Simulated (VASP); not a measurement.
Write the native input for VASP 6.6.1 that does the following.

```yaml
Task: single point
Functional: PBE
Potentials_or_basis: VASP PAW PBE potentials, release 64 (In_d, P)
Cutoff: 400 eV
k_mesh: 9 × 9 × 1
Occupations: gaussian, width 0.02 eV
Spin: no spin polarisation
Dipole_correction: yes
Further_INCAR_settings: ALGO = Normal; EDIFF = 1e-06; NBANDS = 16; NELMDL = -8
```

The structure of InP lies in POSCAR:

```
InP
1.0
    4.3660000000      0.0000000000      0.0000000000
   -2.1830000000      3.7810669129      0.0000000000
    0.0000000000      0.0000000000     28.0000000000
In P
1 1
Direct
    0.3333333333      0.6666666667      0.5178571429
    0.6666666667      0.3333333333      0.4821428571
```

The input as run:

INCAR

```
SYSTEM = InP
PREC     = Accurate       ! precision mode
ENCUT    = 400            ! plane-wave cutoff, eV
EDIFF    = 1E-6           ! SCF threshold, eV
ISMEAR   = 0              ! smearing method
SIGMA    = 0.02           ! smearing width, eV
LREAL    = .FALSE.        ! projectors in reciprocal space
LASPH    = .TRUE.         ! aspherical terms in the spheres
NELM     = 120            ! most SCF steps
ALGO     = Normal         ! electronic algorithm
ISIF     = 2              ! what is computed and relaxed
LWAVE    = .FALSE.        ! write WAVECAR
LCHARG   = .FALSE.        ! write CHGCAR
LDIPOL   = .TRUE.       
IDIPOL   = 3            
DIPOL    = 0.5 0.5 0.500
GGA      = PE             ! functional
NBANDS   = 16             ! bands
GGA_COMPAT= .FALSE.      
NELMDL   = -8
```

KPOINTS

```
regular mesh
0
G
  9 9 1
  0 0 0
```

Potentials or basis: VASP PAW PBE potentials, release 64 (In_d, P).

Launch:

```sh
$ cat potpaw_PBE.64/In_d/POTCAR potpaw_PBE.64/P/POTCAR > POTCAR
$ mpirun -np 1 vasp_std > vasp.out
```

Results of the run:

- Largest force: 1.589 eV/Å
- Band gap on the k mesh: 0.99 eV (least direct gap 1.03 eV)

Caveat: spin-orbit coupling is left out, which moves the levels of the heavy elements.

Wall time 100 s on 1 thread of Intel Xeon 8481C (shared host), peak memory 0.4 GiB.
